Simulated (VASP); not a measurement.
# ZrC (Fm-3m) in VASP: a series of runs, part 2 of 2

VASP 6.6.1.

## Step 4: Relaxation of cell and atoms, PBEsol+U

The input, INCAR:

```
PREC     = Accurate       # precision mode
ENCUT    = 600            # plane-wave cutoff, eV
EDIFF    = 1E-7           # SCF threshold, eV
ISMEAR   = -1             # smearing method
SIGMA    = 0.05           # smearing width, eV
LREAL    = False          # projectors in reciprocal space
LASPH    = True           # aspherical terms in the spheres
NELM     = 200            # most SCF steps
ALGO     = Normal         # electronic algorithm
ISIF     = 3              # what is computed and relaxed
LWAVE    = False          # write WAVECAR
LCHARG   = False          # write CHGCAR
LMAXMIX  = 4              # l up to which the mixer works
LDAU     = True           # DFT+U
LDAUTYPE = 2            
LDAUL    = 2 -1           # shell
LDAUU    = 3.5 0          # U, eV
LDAUJ    = 0 0          
LDAUPRINT= 1            
GGA      = PS             # functional
IBRION   = 2              # ionic algorithm
NSW      = 60             # ionic steps
EDIFFG   = -0.01          # ionic threshold
GGA_COMPAT= False        
NELMIN   = 4
```

The input, KPOINTS:

```
regular mesh
0
Gamma
  10 10 10
```

The input, POSCAR:

```
ZrC
1.0
    0.0000000000      2.3650000000      2.3650000000
    2.3650000000      0.0000000000      2.3650000000
    2.3650000000      2.3650000000      0.0000000000
Zr C
1 1
Direct
    0.5000000000      0.5000000000      0.5000000000
    0.0000000000      0.0000000000      0.0000000000
```

Potentials or basis: VASP PAW PBE potentials, release 64 (Zr_sv, C).

Started as:

```sh
$ cat potpaw_PBE.64/Zr_sv/POTCAR potpaw_PBE.64/C/POTCAR > POTCAR
$ mpirun -np 1 vasp_std > vasp.out
```

OUTCAR:

```text
PREC = Accurate
   ENCUT = 600
   EDIFF = 1E-7
   ISMEAR = -1
   LREAL = False
   LASPH = True
   NELM = 200
   ISIF = 3
   GGA = PS
   IBRION = 2
   NSW = 60
   EDIFFG = -0.01
   NELMIN = 4

 ion  position               nearest neighbor table
   1  0.500  0.500  0.500-   2 2.37   2 2.37   2 2.37   2 2.37   2 2.37   2 2.37
   2  0.000  0.000  0.000-   1 2.37   1 2.37   1 2.37   1 2.37   1 2.37   1 2.37

  LATTYP: Found a face centered cubic cell.
 ALAT       =     4.7300000000

  Lattice vectors:

 A1 = (   0.0000000000,   2.3650000000,   2.3650000000)
 A2 = (   2.3650000000,   0.0000000000,   2.3650000000)
 A3 = (   2.3650000000,   2.3650000000,   0.0000000000)

Analysis of symmetry for initial positions (statically):
=====================================================================
 Subroutine PRICEL returns:
 Original cell was already a primitive cell.

 Routine SETGRP: Setting up the symmetry group for a
 face centered cubic supercell.

 Subroutine GETGRP returns: Found 48 space group operations
 (whereof 48 operations were pure point group operations)
 out of a pool of 48 trial point group operations.

The static configuration has the point symmetry O_h .

Analysis of symmetry for dynamics (positions and initial velocities):
=====================================================================
 Subroutine PRICEL returns:
 Original cell was already a primitive cell.
[... 266 lines left out ...]

 Free energy of the ion-electron system (eV)
  ---------------------------------------------------
  ext. energy  EPLUGINS =         0.00000000
  ---------------------------------------------------
  free energy    TOTEN  =       -18.28599611 eV

  energy without entropy =      -18.28385771  energy(sigma->0) =      -18.28492691

 E-fermi :   9.6512     XC(G=0): -12.1599

 val. band max:        9.5778086752   @ k =   0.1000   0.0000   0.0000
 cond. band min:       9.7324798025   @ k =   0.2000   0.2000   0.0000
 fundamental gap:      0.1546711272
 Fermi energy:         9.6512126328

 k-point     1 :       0.0000    0.0000    0.0000
  band No.  band energies     occupation
      1     -39.2476      2.00000
      2     -16.9733      2.00000
      3     -16.9733      2.00000
      4     -16.9733      2.00000
      5      -1.7930      2.00000
      6      10.4556      0.00000
      7      10.4556      0.00000
      8      10.4556      0.00000
      9      11.0553      0.00000
     10      11.0553      0.00000
     11      11.0553      0.00000
     12      12.5776      0.00000
[... 331 lines left out ...]
 k-point    24 :       0.4000    0.3000    0.0000
  band No.  band energies     occupation
      1     -39.1523      2.00000
      2     -17.5210      2.00000
      3     -17.1915      2.00000
      4     -17.1682      2.00000
      5      -0.1605      2.00000
      6       6.2860      2.00000
      7       8.0313      2.00000
      8       8.9383      2.00000
      9       9.8588      0.03096
     10      14.3136      0.00000
     11      15.4592      0.00000
     12      15.5320      0.00000

 [... further k-points ...]

------------------------ aborting loop because EDIFF is reached ----------------------------------------

  FORCE on cell =-STRESS in cart. coord.  units (eV):
  Direction    XX          YY          ZZ          XY          YZ          ZX
  --------------------------------------------------------------------------------------
  -------------------------------------------------------------------------------------
  Total        0.0001650      0.0001650      0.0001650      0.0000000      0.0000000     -0.0000000
  in kB        0.0099267      0.0099267      0.0099267      0.0000000      0.0000000     -0.0000000
  external PRESSURE =       0.0099267 kB  Pullay stress =       0.0000000 kB
[... 17 lines left out ...]
  FREE ENERGIE OF THE ION-ELECTRON SYSTEM (eV)
  ---------------------------------------------------
  free  energy   TOTEN  =       -18.2859961096 eV

  energy  without entropy=      -18.2838577134  energy(sigma->0) =      -18.28492691

 reached required accuracy - stopping structural energy minimisation
```

CONTCAR:

```text
ZrC
   1.00000000000000
     0.0000000000000000    2.3699999641795162    2.3699999641795162
     2.3699999641795162    0.0000000000000000    2.3699999641795162
     2.3699999641795162    2.3699999641795162    0.0000000000000000
  Zr              C
     1     1
Direct
     0.5000000000000000    0.5000000000000000    0.5000000000000000
     0.0000000000000000    0.0000000000000000    0.0000000000000000

  0.00000000E+00  0.00000000E+00  0.00000000E+00
  0.00000000E+00  0.00000000E+00  0.00000000E+00
```

Wall time 89 s (1 thread of Intel Xeon 8259CL, shared host); peak memory 0.18 GiB.

What came out:

| Quantity | Value |
| --- | --- |
| Free energy | -18.2860 eV |
| Relaxed volume | 13.31 Å³/atom |
| Relaxed cell | a = 3.352 Å, b = 3.352 Å, c = 3.352 Å, α = 60.00°, β = 60.00°, γ = 60.00° |
| Space group after relaxing (to 0.1 Å) | Fm-3m (No. 225) |
| Energy gained by relaxing | 0.4 meV/atom |
| Ionic steps | 3 |
| Pressure after relaxing | 0.0 GPa |
| Band gap on the k mesh | zero (bands 8 and 9 overlap by 1.22 eV) |

Step by step:
| step | energy change (eV) | largest force (eV/Å) | pressure (GPa) | volume (Å³) |
| --- | --- | --- | --- | --- |
| 1 | 0.0000 | 0.0000 | 1.45 | 26.46 |
| 2 | 0.0015 | 0.0000 | -2.41 | 26.92 |
| 3 | -0.0007 | 0.0000 | 0.00 | 26.62 |

Final structure:
```yaml
crystal:
  lattice:
    - [0.00000, 2.37000, 2.37000]
    - [2.37000, 0.00000, 2.37000]
    - [2.37000, 2.37000, 0.00000]
  atoms:
    - { symbol: Zr, position: [0.50000, 0.50000, 0.50000] }
    - { symbol: C, position: [0.00000, 0.00000, 0.00000] }
```

Eigenvalues of the final occupation matrices:
```
    site  spin  trace               eigenvalues
site 1 d     1   0.73  0.10 0.10 0.10 0.21 0.21
site 1 d     2   0.73  0.10 0.10 0.10 0.21 0.21
```

Caveat: the PAW data sets were made with another functional, which shifts forces and pressure a little; U without spin polarisation on a metal has little footing; the U is typed as a test and isn't derived for this compound. Zero-point motion and thermal expansion aren't in these numbers.

## Step 5: Single point, LDA, non-collinear spin, zero start, spin-orbit coupling

The input, INCAR:

```
SYSTEM = ZrC
PREC = Accurate ; ENCUT = 600
EDIFF = 1E-6 ; ISMEAR = -1
SIGMA = 0.05 ; LREAL = .FALSE.
LASPH = .TRUE. ; NELM = 200
ALGO = Normal ; ISIF = 2
LWAVE = .FALSE. ; LCHARG = .FALSE.
MAGMOM = 0 0 0 0 0 0 ; LORBIT = 11
LSORBIT = .TRUE. ; GGA_COMPAT = .FALSE.
LORBMOM = .TRUE. ; LMAXMIX = 4
GGA = CA ; NBANDS = 28
```

The input, KPOINTS:

```
regular mesh
0
G
  10 10 10
  0 0 0
```

POSCAR is that of step 4.

Potentials or basis: VASP PAW LDA potentials, release 64 (Zr_sv, C).

Started as:

```sh
$ cat potpaw_LDA.64/Zr_sv/POTCAR potpaw_LDA.64/C/POTCAR > POTCAR
$ mpirun -np 1 vasp_ncl > vasp.out
```

OUTCAR:

```text
SYSTEM = ZrC
   PREC = Accurate
   ENCUT = 600
   EDIFF = 1E-6
   ISMEAR = -1
   LREAL = .FALSE.
   LASPH = .TRUE.
   NELM = 200
   ISIF = 2
   LORBIT = 11
   LSORBIT = .TRUE.
   GGA = CA

 ion  position               nearest neighbor table
   1  0.500  0.500  0.500-   2 2.37   2 2.37   2 2.37   2 2.37   2 2.37   2 2.37
   2  0.000  0.000  0.000-   1 2.37   1 2.37   1 2.37   1 2.37   1 2.37   1 2.37

  LATTYP: Found a face centered cubic cell.
 ALAT       =     4.7300000000

  Lattice vectors:

 A1 = (   0.0000000000,   2.3650000000,   2.3650000000)
 A2 = (   2.3650000000,   0.0000000000,   2.3650000000)
 A3 = (   2.3650000000,   2.3650000000,   0.0000000000)

Analysis of symmetry for initial positions (statically):
=====================================================================
 Subroutine PRICEL returns:
 Original cell was already a primitive cell.

 Routine SETGRP: Setting up the symmetry group for a
 face centered cubic supercell.

 Subroutine GETGRP returns: Found 48 space group operations
 (whereof 48 operations were pure point group operations)
 out of a pool of 48 trial point group operations.

The static configuration has the point symmetry O_h .

Analysis of symmetry for dynamics (positions and initial velocities):
=====================================================================
 Subroutine PRICEL returns:
 Original cell was already a primitive cell.

 Routine SETGRP: Setting up the symmetry group for a
 face centered cubic supercell.

 Subroutine GETGRP returns: Found 48 space group operations
 (whereof 48 operations were pure point group operations)
 out of a pool of 48 trial point group operations.

The dynamic configuration has the point symmetry O_h .

Analysis of structural, dynamic, and magnetic symmetry:
=====================================================================
 Subroutine PRICEL returns:
 Original cell was already a primitive cell.

 Routine SETGRP: Setting up the symmetry group for a
 face centered cubic supercell.

 Subroutine GETGRP returns: Found 48 space group operations
 (whereof 48 operations were pure point group operations)
 out of a pool of 48 trial point group operations.

The overall configuration has the point symmetry O_h .

 Subroutine INISYM returns: Found 48 space group operations
 (whereof 48 operations are pure point group operations),
 and found     1 'primitive' translations

----------------------------------------------------------------------------------------

                                     Primitive cell

  volume of cell :      26.4560

  direct lattice vectors                    reciprocal lattice vectors
     0.000000000  2.365000000  2.365000000    -0.211416490  0.211416490  0.211416490
     2.365000000  0.000000000  2.365000000     0.211416490 -0.211416490  0.211416490
     2.365000000  2.365000000  0.000000000     0.211416490  0.211416490 -0.211416490
[... 888 lines left out ...]

  FORCE on cell =-STRESS in cart. coord.  units (eV):
  Direction    XX          YY          ZZ          XY          YZ          ZX
  --------------------------------------------------------------------------------------
  -------------------------------------------------------------------------------------
  Total       -1.9882159     -1.9882159     -1.9882159      0.0000000     -0.0000000      0.0000000
  in kB     -120.4067120   -120.4067120   -120.4067120      0.0000000     -0.0000000      0.0000000
  external PRESSURE =    -120.4067120 kB  Pullay stress =       0.0000000 kB

 VOLUME and BASIS-vectors are now :
 -----------------------------------------------------------------------------
  energy-cutoff  :      600.00
  volume of cell :       26.46
      direct lattice vectors                 reciprocal lattice vectors
     0.000000000  2.365000000  2.365000000    -0.211416490  0.211416490  0.211416490
     2.365000000  0.000000000  2.365000000     0.211416490 -0.211416490  0.211416490
     2.365000000  2.365000000  0.000000000     0.211416490  0.211416490 -0.211416490

 POSITION                                       TOTAL-FORCE (eV/Angst)
 -----------------------------------------------------------------------------------
      2.36500      2.36500      2.36500        -0.000000      0.000000      0.000000
      0.00000      0.00000      0.00000         0.000000     -0.000000     -0.000000
 -----------------------------------------------------------------------------------
    total drift:                                0.000000      0.000000      0.000000

  FREE ENERGIE OF THE ION-ELECTRON SYSTEM (eV)
  ---------------------------------------------------
  free  energy   TOTEN  =       -21.2974846479 eV

  energy  without entropy=      -21.2948682454  energy(sigma->0) =      -21.29617645

 orbital moment (x)

 # of ion     p       d       tot
 ----------------------------------------
  1         0.000   0.000   0.000
  2         0.000   0.000   0.000
 ----------------------------------------
            0.000   0.000   0.000

 orbital moment (y)

 # of ion     p       d       tot
 ----------------------------------------
  1         0.000  -0.000  -0.000
  2         0.000   0.000   0.000
 ----------------------------------------
            0.000  -0.000  -0.000

 orbital moment (z)

 # of ion     p       d       tot
 ----------------------------------------
  1         0.000   0.000   0.000
  2         0.000   0.000   0.000
 ----------------------------------------
            0.000   0.000   0.000

 Spin-Orbit-Coupling matrix elements

 Ion:    1  E_soc:     -0.1455027
 l=   1
     0.0000000    -0.0236559    -0.0236559
    -0.0236559     0.0000000    -0.0236559
    -0.0236559    -0.0236559     0.0000000
 l=   2
     0.0000000    -0.0001210     0.0000000    -0.0001210    -0.0004735
    -0.0001210     0.0000000    -0.0003551    -0.0001210    -0.0001184
     0.0000000    -0.0003551     0.0000000    -0.0003551     0.0000000
    -0.0001210    -0.0001210    -0.0003551     0.0000000    -0.0001184
    -0.0004735    -0.0001184     0.0000000    -0.0001184     0.0000000
 l=   3
     0.0000000     0.0000000     0.0000000     0.0000000     0.0000000     0.0000000     0.0000000
     0.0000000     0.0000000     0.0000000     0.0000000     0.0000000     0.0000000     0.0000000
     0.0000000     0.0000000     0.0000000     0.0000000     0.0000000     0.0000000     0.0000000
     0.0000000     0.0000000     0.0000000     0.0000000     0.0000000     0.0000000     0.0000000
     0.0000000     0.0000000     0.0000000     0.0000000     0.0000000     0.0000000     0.0000000
     0.0000000     0.0000000     0.0000000     0.0000000     0.0000000     0.0000000     0.0000000
     0.0000000     0.0000000     0.0000000     0.0000000     0.0000000     0.0000000     0.0000000

 Ion:    2  E_soc:     -0.0001185
 l=   1
     0.0000000    -0.0000197    -0.0000197
    -0.0000197     0.0000000    -0.0000197
    -0.0000197    -0.0000197     0.0000000
 l=   2
     0.0000000     0.0000000     0.0000000     0.0000000     0.0000000
     0.0000000     0.0000000     0.0000000     0.0000000     0.0000000
     0.0000000     0.0000000     0.0000000     0.0000000     0.0000000
     0.0000000     0.0000000     0.0000000     0.0000000     0.0000000
     0.0000000     0.0000000     0.0000000     0.0000000     0.0000000
 l=   3
     0.0000000     0.0000000     0.0000000     0.0000000     0.0000000     0.0000000     0.0000000
     0.0000000     0.0000000     0.0000000     0.0000000     0.0000000     0.0000000     0.0000000
     0.0000000     0.0000000     0.0000000     0.0000000     0.0000000     0.0000000     0.0000000
     0.0000000     0.0000000     0.0000000     0.0000000     0.0000000     0.0000000     0.0000000
     0.0000000     0.0000000     0.0000000     0.0000000     0.0000000     0.0000000     0.0000000
     0.0000000     0.0000000     0.0000000     0.0000000     0.0000000     0.0000000     0.0000000
     0.0000000     0.0000000     0.0000000     0.0000000     0.0000000     0.0000000     0.0000000

 total charge

# of ion       s       p       d       tot
------------------------------------------
    1        2.175   6.039   1.627   9.841
    2        0.872   1.463   0.000   2.335
--------------------------------------------------
tot          3.046   7.502   1.627  12.176

 magnetization (x)

# of ion       s       p       d       tot
------------------------------------------
    1        0.000   0.000   0.000   0.000
    2        0.000   0.000   0.000   0.000
--------------------------------------------------
tot          0.000   0.000   0.000   0.000

 magnetization (y)

# of ion       s       p       d       tot
------------------------------------------
    1        0.000   0.000   0.000   0.000
    2        0.000   0.000   0.000   0.000
--------------------------------------------------
tot          0.000   0.000   0.000   0.000

 magnetization (z)

# of ion       s       p       d       tot
------------------------------------------
    1        0.000   0.000   0.000   0.000
    2        0.000   0.000   0.000   0.000
--------------------------------------------------
tot          0.000   0.000   0.000   0.000
```

OSZICAR:

```text
N       E                     dE             d eps       ncg     rms          rms(c)
DAV:   1     0.134806363516E+03    0.13481E+03   -0.90318E+03  2632   0.129E+03
DAV:   2    -0.137860918907E+02   -0.14859E+03   -0.13961E+03  3056   0.352E+02
DAV:   3    -0.243553507673E+02   -0.10569E+02   -0.10416E+02  4348   0.771E+01
DAV:   4    -0.247861218874E+02   -0.43077E+00   -0.42976E+00  3352   0.133E+01
DAV:   5    -0.247967886609E+02   -0.10667E-01   -0.10666E-01  3644   0.170E+00    0.206E+01
DAV:   6    -0.214993825130E+02    0.32974E+01   -0.80431E+00  2996   0.243E+01    0.697E+00
DAV:   7    -0.213299907385E+02    0.16939E+00   -0.70990E-01  2972   0.715E+00    0.627E+00
DAV:   8    -0.213456423293E+02   -0.15652E-01   -0.49821E-01  2836   0.484E+00    0.499E+00
DAV:   9    -0.212973725332E+02    0.48270E-01   -0.14028E-01  2776   0.242E+00    0.511E-01
DAV:  10    -0.212977708361E+02   -0.39830E-03   -0.35523E-03  3420   0.560E-01    0.469E-01
DAV:  11    -0.212974868002E+02    0.28404E-03   -0.77853E-04  2828   0.204E-01    0.435E-02
DAV:  12    -0.212974855096E+02    0.12905E-05   -0.15275E-05  3288   0.319E-02    0.141E-02
DAV:  13    -0.212974846479E+02    0.86176E-06   -0.83681E-07  2088   0.111E-02
   1 F= -.21297485E+02 E0= -.21296176E+02  d E =-.261640E-02  mag=     0.0000    -0.0000     0.0000
```

stdout:

```text
POSCAR found type information on POSCAR ZrC
 POSCAR found :  2 types and       2 ions
 scaLAPACK will be used
 LDA part: xc-table for (Slater(with rela. corr.)+CA(PZ))
 , standard interpolation
 POSCAR, INCAR and KPOINTS ok, starting setup
 FFT: planning ... GRIDC
 FFT: planning ... GRID_SOFT
 FFT: planning ... GRID
 WAVECAR not read
 entering main loop
```

Wall time 2.6 min (1 thread of Intel Xeon 8259CL, shared host); peak memory 0.24 GiB.

What came out:

```
Free energy                                           : -21.2975 eV
Pressure                                              : -12.0 GPa
Net moment                                            : 0.00 μB per cell
Valence electrons inside the program's atomic spheres : Zr 9.84; C 2.33
```

Moments on the atoms (μB; x, y, z):
```
Zr  0.00 0.00 0.00
C   0.00 0.00 0.00
```

Caveat: the cell stands under tension.

## Step 6: The runs side by side

```tsv
task	level	potentials or basis	spin	U	cell	gap on the mesh (eV)	pressure (GPa)	relaxed volume (Å³/atom)
relaxation of cell and atoms	PBEsol+D4	VASP PAW PBE potentials, release 64 (Zr_sv, C)	off	-	relaxed	none	0.0	12.63
relaxation of cell and atoms	BLYP+D4	VASP PAW PBE potentials, release 64 (Zr_sv, C)	off	-	relaxed	none	0.0	13.13
relaxation of cell and atoms	PBEsol+U	VASP PAW PBE potentials, release 64 (Zr_sv, C)	off	Zr d U = 3.5 eV	relaxed	none	0.0	13.31
single point	LDA	VASP PAW LDA potentials, release 64 (Zr_sv, C)	non-collinear, zero start, SOC	-	as given	-	-12.0	-
```

Alike in all rows: k mesh 10 × 10 × 10; cutoff (eV) 600; smearing fermi-dirac 0.05 eV.

Caveats: the PAW data sets were made with another functional, which shifts forces and pressure a little (at least some runs); U without spin polarisation on a metal has little footing (at least some runs); the U is typed as a test and isn't derived for this compound (at least some runs); the cell stands under tension (at least some runs).

Absolute energies hang on the potentials; compare differences alone.

The gap in the log of VASP goes by the Fermi energy; the results here count the filled bands.